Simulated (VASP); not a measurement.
Input of a VASP 6.6.1 run:

INCAR

```
SYSTEM = ScSi2
PREC = Accurate
ENCUT = 520
EDIFF = 1E-6
ISMEAR = 1
SIGMA = 0.1
LREAL = .FALSE.
LASPH = .TRUE.
NELM = 60
ALGO = Normal
ISIF = 2
LWAVE = .FALSE.
LCHARG = .FALSE.
GGA = PE
IVDW = 12
NBANDS = 16
```

Contents of KPOINTS:

```
Automatic mesh
0
G
  10 10 8
  0 0 0
```

Contents of POSCAR:

```
ScSi2
1.0
    3.6600000000      0.0000000000      0.0000000000
   -1.8300000000      3.1696529800      0.0000000000
    0.0000000000      0.0000000000      3.8700000000
Sc Si
1 2
Direct
    0.0000000000      0.0000000000      0.0000000000
    0.3401639344      0.6666666667      0.5000000000
    0.6666666667      0.3333333333      0.5000000000
```

Potentials or basis: VASP PAW PBE potentials, release 64 (Sc_sv, Si).

Command:

```bash
$ cat potpaw_PBE.64/Sc_sv/POTCAR potpaw_PBE.64/Si/POTCAR > POTCAR
$ mpirun -np 1 vasp_std > vasp.out
```

Task: Predict the band gap on the k mesh.

Result: Zero (an odd number of electrons rules out a gap without spin polarisation).

Task: Predict the pressure.

Result: 19.9 GPa.

Task: Estimate the dispersion energy per atom.

Result: -0.487 eV.

Task: What does it give for the largest force?

Result: 0.663 eV/Å.

Stress tensor (GPa, compression positive):
```
31.83 -2.37  0.00
-2.37 31.73  0.00
 0.00  0.00 -3.82
```

Caveat: the stress differs along the axes, from -4 to 32 GPa.

Run time: the PBE+D3(BJ) single point behind this (3 atoms in its input) needed 3.2 min of wall time on one MPI rank of Intel Xeon 8259CL. The host was shared with other jobs.
